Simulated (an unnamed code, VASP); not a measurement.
# Two plane-wave programs on MgO

POSCAR

```
MgO
1.0
    2.9687846062      0.0000000000      0.0000000000
    0.0000000000      2.9687846062      0.0000000000
    0.0000000000      0.0000000000     27.5680473360
Mg O
4 4
Direct
    0.0000000000      0.0000000000      0.2010889537
    0.5000000000      0.5000000000      0.2764494167
    1.0000000000      1.0000000000      0.3529393940
    0.5000000000      0.5000000000      0.4283729112
    0.5000000000      0.5000000000      0.1995663424
    0.0000000000      1.0000000000      0.2767330546
    0.5000000000      0.5000000000      0.3526746129
    0.0000000000      1.0000000000      0.4297758160
```

File INCAR.step1:

```
PREC = Accurate
ENCUT = 580
ISMEAR = 0
SIGMA = 0.05
LREAL = F
LASPH = T
NELM = 120
LDIPOL = T
IDIPOL = 3
DIPOL = 0.5 0.5 0.315
NBANDS = 26
GGA = PE
ALGO = Normal
EDIFF = 1E-5
LWAVE = T
LCHARG = F
GGA_COMPAT = F
NELMDL = -8
```

Contents of INCAR.step2:

```
PREC = Accurate
ENCUT = 580
EDIFF = 1E-6
ISMEAR = 0
SIGMA = 0.05
LREAL = F
LASPH = T
NELM = 120
ALGO = Normal
ISIF = 2
LWAVE = F
LCHARG = T
LDIPOL = T
IDIPOL = 3
DIPOL = 0.5 0.5 0.315
METAGGA = R2SCAN
LMIXTAU = T
LUSE_VDW = T
IVDW_NL = 2
BPARAM = 11.95
CPARAM = 0.0093
LELF = T
LVHAR = T
LVACPOTAV = T
NBANDS = 26
ISTART = 1
GGA_COMPAT = F
```

The input KPOINTS:

```
Automatic mesh
0
Gamma
  14 14 1
```

Input for the unnamed code:

```yaml
crystal:
  lattice:
    - [2.9687846062, 0.0, 0.0]
    - [0.0, 2.9687846062, 0.0]
    - [0.0, 0.0, 27.568047336]
  atoms:
    - { symbol: Mg, position: [0.0, 0.0, 0.2010889537] }
    - { symbol: O, position: [0.5, 0.5, 0.1995663424] }
    - { symbol: Mg, position: [0.5, 0.5, 0.2764494167] }
    - { symbol: O, position: [0.0, 1.0, 0.2767330546] }
    - { symbol: Mg, position: [1.0, 1.0, 0.352939394] }
    - { symbol: O, position: [0.5, 0.5, 0.3526746129] }
    - { symbol: Mg, position: [0.5, 0.5, 0.4283729112] }
    - { symbol: O, position: [0.0, 1.0, 0.429775816] }
basis:
  ecutwfc: 500
kpoints:
  mp_grid: { grid: [14, 14, 1] }
hamiltonian:
  xc: r2scan
  dispersion: rvv10
  pseudopotentials: { kind: paw, paw: { folder: soft_1 } }
scf:
  occupations: { method: gaussian, width: 0.05 }
  n_extra_bands: 8
  max_iter: 160
output:
  forces: true
  eigenvalues: true
  write_density: true
  write_potential: true
  elf: true
  volumetric_format: npy
efield:
  axis: 3
  dipole_correction: true
```

Alike in both runs: task single point; functional r2SCAN; dispersion rVV10; k mesh 14 × 14 × 1; occupations gaussian, width 0.05 eV; no spin polarisation.

|  | VASP | unnamed code |
| --- | --- | --- |
| version | VASP 6.6.1 | unnamed code |
| potentials or method | VASP PAW PBE potentials, release 64 (Mg, O) | scalar-relativistic, plane waves, PAW |
| plane-wave cutoff (eV) | 580 | 500 |
| valence electrons in the cell | 32 | 64 |

|  | VASP | unnamed code | unnamed code less VASP |
| --- | --- | --- | --- |
| gap on the k mesh at the Fermi level (eV) | 4.15 | 4.18 | +0.022 |
| least direct gap on the mesh (eV) | 4.15 | 4.18 | +0.022 |
| rms of the force components (eV/Å) | 0.022 | 0.009 | -0.0127 |

VASP's potentials were made for PBE, not for r2SCAN. VASP's potentials hold 32 valence electrons a cell and the unnamed code's 64, so a difference there can come from the potentials and not from the codes. The unnamed code's warnings: xc potential rough in thin density.

How long it took:

- unnamed code: 16 s of wall time on 4 threads of an Intel Xeon 6975P-C (Granite Rapids), started by `dft run input.yaml --threads 4 --pin off --max-ram 11264MiB --backend cpu --events-out ev --progress --plain --runs-dir out`.

Each run was timed once on a host shared with other jobs, which can slow it. A run may also have computed things that aren't shown. The unnamed code was a development build. These times show the scale of the cost.
